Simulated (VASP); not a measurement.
**MoS2: single point with PBE**

Crystal: MoS2.

```
CELL_PARAMETERS angstrom
3.18478 0.00000 0.00000
-1.59239 2.75810 0.00000
0.00000 0.00000 15.18652
ATOMIC_POSITIONS crystal
Mo 0.33333 0.66667 0.25000
Mo 0.66667 0.33333 0.75000
S 0.33333 0.66667 0.64710
S 0.66667 0.33333 0.14710
S 0.33333 0.66667 0.85290
S 0.66667 0.33333 0.35290
```

```yaml
Program: VASP 6.6.1
Task: single point
Functional: PBE
Potentials_or_basis: VASP PAW PBE potentials, release 64 (Mo_sv, S)
Cutoff: 520 eV
k_mesh: 12 × 12 × 2
Occupations: gaussian, width 0.02 eV
Spin: no spin polarisation
```

The pressure is -0.1 GPa. The largest force is 0.009 eV/Å and the band gap on the k mesh is 1.50 eV (least direct gap 1.67 eV).

Forces in eV/Å, atoms in the order of the input:
```
Mo   0.000  0.000  0.000
Mo   0.000  0.000  0.000
S    0.000  0.000  0.009
S    0.000  0.000  0.009
S    0.000  0.000 -0.009
S    0.000  0.000 -0.009
```

Stress tensor (GPa, compression positive):
```
-0.07  0.00  0.00
 0.00 -0.07  0.00
 0.00  0.00 -0.15
```

Levels at points of the mesh, in eV from the valence-band top:
```tsv
k point	band 23	band 24	band 25	band 26	band 27	band 28	band 29	band 30
(0.00, 0.00, 0.00)	-1.67	-1.67	-0.33	0.00	2.59	2.59	2.59	2.59
(0.50, 0.00, 0.00)	-1.15	-1.14	-0.80	-0.80	2.07	2.07	2.56	2.60
(0.00, 0.00, 0.50)	-1.67	-1.67	-0.14	-0.14	2.59	2.59	2.59	2.59
(0.50, 0.00, 0.50)	-1.14	-1.14	-0.80	-0.80	2.07	2.07	2.58	2.58
```

Run time: 72 s on 1 thread of Intel(R) Xeon(R) 6975P-C (Granite Rapids), with other jobs on the host, peak memory 0.31 GiB.

Caveat: this functional lacks dispersion, which binds layers or chains, so the pressure and a relaxed spacing across them are unreliable. A k mesh can miss the band edges.
